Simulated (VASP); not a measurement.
The system is ReAu2O4.

```
Re Au O
1.0
     0.00000    3.88246    3.88246
     3.88246    0.00000    3.88246
     3.88246    3.88246    0.00000
Re Au O
1 2 4
Cartesian
  5.8237 5.8237 5.8237
  3.8825 3.8825 3.8825
  1.9412 1.9412 1.9412
  4.8184 6.8290 4.8184
  6.8290 6.8290 6.8290
  6.8290 4.8184 4.8184
  4.8184 4.8184 6.8290
```

The cell was generated, and may not be a known phase.

| Quantity | Value |
| --- | --- |
| Program | VASP 6.6.1 |
| Task | relaxation of cell and atoms |
| Functional | PBE |
| Potentials or basis | VASP PAW PBE potentials, release 64 (Re, Au, O) |
| Cutoff | 600 eV |
| k mesh | 8 × 8 × 8 |
| Occupations | gaussian, width 0.1 eV |
| Spin | no spin polarisation |

At the start: pressure 2.8 GPa; volume 16.72 Å³/atom.

Problem. Where does the relaxation end?

Solution. Over 5 steps the energy falls by 3.7 meV/atom and the volume is 16.88 Å³/atom (+1.0 %); space group F-43m (No. 216, to 0.1 Å) before and after.

The path:
| step | energy change (eV) | largest force (eV/Å) | pressure (GPa) | volume (Å³) |
| --- | --- | --- | --- | --- |
| 1 | 0.0000 | 0.8482 | 2.83 | 117.04 |
| 2 | 0.2306 | 2.3719 | -7.79 | 122.12 |
| 3 | -0.0262 | 0.0292 | -0.02 | 118.21 |
| 4 | -0.0262 | 0.0111 | 0.03 | 118.19 |
| 5 | -0.0262 | 0.0057 | 0.08 | 118.16 |

Final structure:
```yaml
crystal:
  lattice:
    - [0.00000, 3.89478, 3.89478]
    - [3.89478, 0.00000, 3.89478]
    - [3.89478, 3.89478, 0.00000]
  atoms:
    - { symbol: Re, position: [0.75000, 0.75000, 0.75000] }
    - { symbol: Au, position: [0.50000, 0.50000, 0.50000] }
    - { symbol: Au, position: [0.25000, 0.25000, 0.25000] }
    - { symbol: O, position: [0.88018, 0.35945, 0.88018] }
    - { symbol: O, position: [0.88018, 0.88018, 0.88018] }
    - { symbol: O, position: [0.35945, 0.88018, 0.88018] }
    - { symbol: O, position: [0.88018, 0.88018, 0.35945] }
```

Caveat: an odd number of electrons without spin polarisation forces a metal; a magnetic or distorted state may lie lower.

Time and hardware: the PBE cell relaxation behind this (7 atoms in its input) took 6 min (wall time) on one MPI rank of AMD EPYC 9R45 (Zen 5). Launch command: `mpirun -np 1 vasp_std > vasp.out`. The host was shared, so the time is rough.
